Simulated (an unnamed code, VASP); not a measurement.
# One calculation of ZrS2, two programs

INCAR

```
SYSTEM = ZrS2
ALGO     = Normal         ! electronic algorithm
EDIFF    = 1E-6           ! SCF threshold, eV
ENCUT    = 500            ! plane-wave cutoff, eV
GGA      = RE             ! functional
GGA_COMPAT= .FALSE.      
ISIF     = 2              ! what is computed and relaxed
ISMEAR   = -1             ! smearing method
LASPH    = .TRUE.         ! aspherical terms in the spheres
LCHARG   = .FALSE.        ! write CHGCAR
LREAL    = .FALSE.        ! projectors in reciprocal space
LWAVE    = .FALSE.        ! write WAVECAR
NBANDS   = 19             ! bands
NELM     = 120            ! most SCF steps
PREC     = Accurate       ! precision mode
SIGMA    = 0.05           ! smearing width, eV
```

KPOINTS

```
k-points
0
G
  5 5 3
  0 0 0
```

POSCAR

```
ZrS2
1.0
    3.6913825498      0.0000000000      0.0000000000
   -1.8456912749      3.1968310632      0.0000000000
    0.0000000000      0.0000000000      6.0410770100
Zr S
1 2
Direct
    0.0000000000      0.0000000000      0.0000000000
    0.3333333333      0.6666666667      0.2379099700
    0.6666666667      0.3333333333      0.7620900300
```

input.yaml

```yaml
crystal:
  lattice:
    - [3.6913825498, 0.0, 0.0]
    - [-1.8456912749, 3.1968310632, 0.0]
    - [0.0, 0.0, 6.04107701]
  atoms:
    - { symbol: Zr, position: [0.0, 0.0, 0.0] }
    - { symbol: S, position: [0.3333333333, 0.6666666667, 0.23790997] }
    - { symbol: S, position: [0.6666666667, 0.3333333333, 0.76209003] }
hamiltonian:
  xc: revpbe
  pseudopotentials: { kind: paw }
kpoints:
  mp_grid: { grid: [5, 5, 3] }
scf:
  occupations: { method: fermi_dirac, width: 0.05 }
  n_extra_bands: 7
output:
  forces: true
  stress: true
  eigenvalues: true
  dos: { projected: true, de: 0.05, nscf_kmesh: { grid: [8, 8, 5] } }
```

Alike in both runs: functional revPBE; k mesh 5 × 5 × 3; occupations fermi-dirac, width 0.05 eV; no spin polarisation.

|  | VASP | unnamed code |
| --- | --- | --- |
| version | VASP 6.6.1 | unnamed code |
| potentials or method | VASP PAW PBE potentials, release 64 (Zr_sv, S) | unnamed-code PAW |
| plane-wave cutoff (eV) | 500 | 420 |
| valence electrons in the cell | 24 | 24 |
| task | single point | projected density of states |

```csv
,VASP,unnamed code,unnamed code less VASP
gap on the k mesh at the Fermi level (eV),1.19,1.19,0.000
least direct gap on the mesh (eV),1.66,1.65,-0.007
pressure (GPa),2.1,2.2,+0.07
"traceless stress, the component that is largest in VASP (GPa)",0.51,0.48,-0.037
rms of the force components (eV/Å),0.042,0.040,-0.0022
```

VASP's potentials were made for PBE, not for revPBE. Atom by atom the forces differ by 0.002 eV/Å (rms over components). The functional is the same, so the differences come from potentials, cutoffs and numerics.

Noted on the unnamed code's run: odd divisions of the mesh miss points on the zone boundary, where band edges often lie, so the gap on the mesh can be too wide.

Cost of the runs:

- unnamed code: 4.5 s of wall time on 1 thread of an Intel Xeon at 2.3 GHz, started by `dft run input.yaml --threads 1 --pin off --max-ram 3584MiB --backend cpu --events-out ev --progress --plain --runs-dir out`.

Each run was timed once on a shared host, so it is rough. A run may also have computed things that aren't shown. The unnamed code was a development build. These times show the scale of the cost.
